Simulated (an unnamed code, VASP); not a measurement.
## ZnS in VASP and in the unnamed code

```
Zn S
1.0
     3.80685    0.00000    0.00000
    -1.90343    3.29683    0.00000
     0.00000    0.00000    6.24759
Zn S
2 2
Direct
  0.33333 0.66667 0.00540
  0.66667 0.33333 0.50540
  0.33333 0.66667 0.37960
  0.66667 0.33333 0.87960
```

Alike in both runs: task single point; functional PBE; dispersion D3(BJ); k mesh 12 × 12 × 6; occupations gaussian, width 0.05 eV; no spin polarisation.

|  | VASP | unnamed code |
| --- | --- | --- |
| version | VASP 6.6.1 | unnamed code |
| potentials or method | VASP PAW PBE potentials, release 64 (Zn, S) | scalar-relativistic, plane waves, PAW |
| plane-wave cutoff (eV) | 500 | 420 |
| valence electrons in the cell | 36 | 36 |

|  | VASP | unnamed code | unnamed code less VASP |
| --- | --- | --- | --- |
| gap on the k mesh at the Fermi level (eV) | 2.21 | 2.21 | -0.005 |
| pressure (GPa) | -0.5 | -0.6 | -0.15 |

Run times:

- unnamed code: 4.5 s of wall time on 4 threads of an Arm Neoverse V1, started by `dft run input.yaml --threads 4 --pin off --max-ram 8192MiB --backend cpu --events-out ev --progress --plain --runs-dir out`.

Each time is that of a single run on a shared host, so it is rough. A run may also have computed things that aren't shown. The unnamed code was a development build.
